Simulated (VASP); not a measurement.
# W4C in VASP: further runs, part 2 of 2

VASP 6.6.1. Earlier steps stand in the parts before.

## 4. Single point, PBE

INCAR

```
SYSTEM = W4C
ALGO = Normal ; DIPOL = 0.5 0.5 0.352
EDIFF = 1E-6 ; ENCUT = 520
GGA = PE ; IDIPOL = 3
ISIF = 2 ; ISMEAR = 0
LASPH = .TRUE. ; LCHARG = .FALSE.
LDIPOL = .TRUE. ; LREAL = .FALSE.
LWAVE = .FALSE. ; NBANDS = 38
NELM = 60 ; PREC = Accurate
SIGMA = 0.1
```

KPOINTS

```
k-points
0
G
  8 8 1
  0 0 0
```

POSCAR

```
W4C
1.0
    3.1836991688      0.0000000000      0.0000000000
    0.0000000000      3.1836991688      0.0000000000
    0.0000000000      0.0000000000     20.1425775749
W C
4 1
Direct
    0.5000000000      0.5000000000      0.1985843165
    0.0000000000      0.0000000000      0.2776134069
    0.5000000000      0.5000000000      0.3599451800
    0.0000000000      0.0000000000      0.4290700901
    0.1250000000      0.3750000000      0.4956978320
```

Potentials or basis: VASP PAW PBE potentials, release 64 (W_sv, C).

Started as:

```
> cat potpaw_PBE.64/W_sv/POTCAR potpaw_PBE.64/C/POTCAR > POTCAR
> mpirun -np 1 vasp_std > vasp.out
```

OUTCAR:

```text
SYSTEM = W4C
   EDIFF = 1E-6
   ENCUT = 520
   GGA = PE
   ISIF = 2
   ISMEAR = 0
   LASPH = .TRUE.
   LREAL = .FALSE.
   NELM = 60
   PREC = Accurate

 ion  position               nearest neighbor table
   1  0.500  0.500  0.199-   2 2.76   2 2.76   2 2.76   2 2.76   3 3.25
   2  0.000  0.000  0.278-   1 2.76   1 2.76   1 2.76   1 2.76   3 2.80   3 2.80   3 2.80   3 2.80
                             4 3.05
   3  0.500  0.500  0.360-   4 2.65   4 2.65   4 2.65   4 2.65   2 2.80   2 2.80   2 2.80   2 2.80
                             1 3.25
   4  0.000  0.000  0.429-   5 1.84   5 2.43   3 2.65   3 2.65   3 2.65   3 2.65   2 3.05
   5  0.125  0.375  0.496-   4 1.84   4 2.43

  LATTYP: Found a simple tetragonal cell.
 ALAT       =     3.1836991688
 C/A-ratio  =     6.3267841925

  Lattice vectors:

 A1 = (   3.1836991688,   0.0000000000,   0.0000000000)
 A2 = (   0.0000000000,   3.1836991688,   0.0000000000)
 A3 = (   0.0000000000,   0.0000000000,  20.1425775749)

Analysis of symmetry for initial positions (statically):
=====================================================================
 Subroutine PRICEL returns:
 Original cell was already a primitive cell.

 Routine SETGRP: Setting up the symmetry group for a
 simple tetragonal supercell.

 Subroutine GETGRP returns: Found  1 space group operations
 (whereof  1 operations were pure point group operations)
 out of a pool of 16 trial point group operations.

The static configuration has the point symmetry C_1 .

Analysis of symmetry for dynamics (positions and initial velocities):
=====================================================================
 Subroutine PRICEL returns:
 Original cell was already a primitive cell.

 Routine SETGRP: Setting up the symmetry group for a
 simple tetragonal supercell.

 Subroutine GETGRP returns: Found  1 space group operations
 (whereof  1 operations were pure point group operations)
 out of a pool of 16 trial point group operations.

The dynamic configuration has the point symmetry C_1 .
[... 132 lines left out ...]
   AEXX    =    0.0000 exact exchange contribution
   IVDW    =     0    specifies the selected vdW correction
   LEPSILON=     F    determine dielectric tensor
   LRPA    =     F    only Hartree local field effects (RPA)
 non-spin polarized calculation
 Gauss-broadening in eV      SIGMA  =   0.10
  energy-cutoff  :      520.00
  volume of cell :      204.16
 maximum number of plane-waves:      5576
   NGX = 11   NGY = 11   NGZ = 75

 dipolmoment           0.000000      0.000000     -0.003767 electrons x Angstroem

 number of electron      59.9999991 magnetization

 dipolmoment           0.000000      0.000000      0.131276 electrons x Angstroem

 Free energy of the ion-electron system (eV)
  ---------------------------------------------------
  ext. energy  EPLUGINS =         0.00000000
  ---------------------------------------------------
  free energy    TOTEN  =       -53.40602150 eV

  energy without entropy =      -53.38265015  energy(sigma->0) =      -53.39433583

 E-fermi :   0.2973     XC(G=0):  -5.8011

 val. band max:        0.2657503781   @ k =  -0.1250   0.5000   0.0000
 cond. band min:       0.3113750318   @ k =   0.5000   0.1250   0.0000
 fundamental gap:      0.0456246537
 Fermi energy:         0.2973142974

 k-point     1 :       0.0000    0.0000    0.0000
  band No.  band energies     occupation
      1     -73.7274      2.00000
      2     -73.6642      2.00000
      3     -73.5681      2.00000
      4     -73.2090      2.00000
      5     -38.1862      2.00000
      6     -38.1365      2.00000
[... 973 lines left out ...]
     37       3.3217      0.00000
     38       3.7386      0.00000

 [... further k-points ...]

------------------------ aborting loop because EDIFF is reached ----------------------------------------

 vacuum level on the upper side and lower side of the slab       (xc-potential included)         1.131        -1.277

  FORCE on cell =-STRESS in cart. coord.  units (eV):
  Direction    XX          YY          ZZ          XY          YZ          ZX
  --------------------------------------------------------------------------------------
  -------------------------------------------------------------------------------------
  Total       -2.1302501     -3.2883294     -0.5067654      1.5864814      3.9732329      1.2899849
  in kB      -16.7171442    -25.8051749     -3.9768429     12.4499171     31.1799573     10.1231602
  external PRESSURE =     -15.4997207 kB  Pullay stress =       0.0000000 kB

 VOLUME and BASIS-vectors are now :
 -----------------------------------------------------------------------------
  energy-cutoff  :      520.00
  volume of cell :      204.16
      direct lattice vectors                 reciprocal lattice vectors
     3.183699169  0.000000000  0.000000000     0.314100029  0.000000000  0.000000000
     0.000000000  3.183699169  0.000000000     0.000000000  0.314100029  0.000000000
     0.000000000  0.000000000 20.142577575     0.000000000  0.000000000  0.049646079

 POSITION                                       TOTAL-FORCE (eV/Angst)
 -----------------------------------------------------------------------------------
      1.59185      1.59185      4.00000        -0.022276     -0.067135      2.052780
      0.00000      0.00000      5.59185         0.152959      0.186296     -2.017070
      1.59185      1.59185      7.25022        -0.539795     -0.292604     -2.008596
      0.00000      0.00000      8.64258        -0.262804     -2.674731      1.886416
      0.39796      1.19389      9.98463         0.671917      2.848173      0.086469
 -----------------------------------------------------------------------------------
    total drift:                               -0.000058     -0.000039     -0.000361

  FREE ENERGIE OF THE ION-ELECTRON SYSTEM (eV)
  ---------------------------------------------------
  free  energy   TOTEN  =       -53.4060214982 eV

  energy  without entropy=      -53.3826501535  energy(sigma->0) =      -53.39433583

 vacuum level on the upper side and lower side of the slab         6.671         4.272
```

It took 2.7 min on 1 thread of Intel Xeon 6975P-C (Granite Rapids), shared host; peak memory 0.39 GiB.

What came out:

```
Free energy            : -53.4060 eV
Largest force          : 3.284 eV/Å
Band gap on the k mesh : zero (bands 30 and 31 overlap by 0.87 eV)
```

Forces in eV/Å, atoms in the order of the input:
```
W   -0.022 -0.067  2.053
W    0.153  0.186 -2.017
W   -0.540 -0.293 -2.009
W   -0.263 -2.675  1.886
C    0.672  2.848  0.086
```

Caveat: spin-orbit coupling is left out, which moves the levels of the heavy elements.

## 5. Relaxation of the atoms, PBE

INCAR

```
SYSTEM = W4C
PREC = Accurate
ENCUT = 520
EDIFF = 1E-6
ISMEAR = 0
SIGMA = 0.1
LREAL = .False.
LASPH = .True.
NELM = 100
ALGO = Fast
ISIF = 2
LWAVE = .False.
LCHARG = .False.
LDIPOL = .True.
IDIPOL = 3
DIPOL = 0.5 0.5 0.353
GGA = PE
IBRION = 2
NSW = 36
EDIFFG = -0.025
KPAR = 4
```

KPOINTS

```
Automatic mesh
0
Gamma
  8 8 1
  0 0 0
```

POSCAR

```
W4C
1.0
    3.1836991688      0.0000000000      0.0000000000
    0.0000000000      3.1836991688      0.0000000000
    0.0000000000      0.0000000000     20.1425775749
W C
4 1
Selective dynamics
Direct
    0.5000000000      0.5000000000      0.1985843165  F F F
    0.0000000000      0.0000000000      0.2776134069  F F F
    0.5000000000      0.5000000000      0.3599451800  F F F
    0.0000000000      0.0000000000      0.4290700901  F F F
    0.2500000000      0.3750000000      0.4985746009  F F T
```

Started as:

```
> cat potpaw_PBE.64/W_sv/POTCAR potpaw_PBE.64/C/POTCAR > POTCAR
> mpirun -np 4 vasp_std > vasp.out
```

Wall time 9 min (4 MPI ranks of Oxide Virtual Turin-like, shared host); peak memory 0.4 GiB.

It converged, with:

```yaml
Free_energy: -53.9197 eV
Energy_gained_by_relaxing: 82.8 meV/atom
Ionic_steps: 3
Band_gap_on_the_k_mesh: zero (bands 30 and 31 overlap by 1.09 eV)
```

The path:
| step | energy change (eV) | largest force on free atoms (eV/Å) | pressure (GPa) |
| --- | --- | --- | --- |
| 1 | 0.0000 | 2.5079 | -3.88 |
| 2 | -0.2558 | 1.6796 | -2.92 |
| 3 | -0.4142 | 0.0014 | -1.06 |

Final structure:
```
W C
1.0
     3.18370    0.00000    0.00000
     0.00000    3.18370    0.00000
     0.00000    0.00000   20.14258
W C
4 1
Direct
  0.50000 0.50000 0.19858
  0.00000 0.00000 0.27761
  0.50000 0.50000 0.35995
  0.00000 0.00000 0.42907
  0.25000 0.37500 0.48366
```

Levels at points of the mesh, in eV from the Fermi level:
| k point | band 26 | band 27 | band 28 | band 29 | band 30 | band 31 | band 32 | band 33 | band 34 | band 35 |
| --- | --- | --- | --- | --- | --- | --- | --- | --- | --- | --- |
| (0.00, 0.00, 0.00) | -1.07 | -1.01 | -0.82 | -0.45 | -0.32 | 0.04 | 0.62 | 0.67 | 0.82 | 2.24 |
| (0.50, 0.00, 0.00) | -1.76 | -1.67 | -0.76 | -0.56 | 0.04 | 0.33 | 0.83 | 1.02 | 1.41 | 2.18 |
| (0.00, 0.50, 0.00) | -1.69 | -1.57 | -0.73 | -0.54 | -0.26 | 0.11 | 0.49 | 1.03 | 1.69 | 2.19 |
| (0.50, 0.50, 0.00) | -2.22 | -1.42 | -0.93 | -0.43 | 0.87 | 1.87 | 2.02 | 2.06 | 2.38 | 2.71 |

Caveat: spin-orbit coupling is left out, which moves the levels of the heavy elements.

## 6. Overview

```csv
task,cell,atoms held fixed (from 0),atoms held along some axes (from 0),gap on the mesh (eV),largest force (eV/Å)
single point,"as given, atomic positions A",-,-,none,2.27
single point,"as given, atomic positions B",-,-,none,4.62
single point,"as given, atomic positions C",-,-,none,3.28
relaxation of the atoms,"atoms relaxed, atomic positions D","[0, 1, 2, 3]",atom 4 along a and b,none,-
```

Alike in all rows: level PBE; potentials or basis VASP PAW PBE potentials, release 64 (W_sv, C); no spin polarisation; k mesh 8 × 8 × 1; cutoff (eV) 520; smearing gaussian 0.1 eV.

Caveats: spin-orbit coupling is left out, which moves the levels of the heavy elements.

Absolute energies hang on the potentials; compare differences alone.

The gap in the log of VASP goes by the Fermi energy; the results here count the filled bands.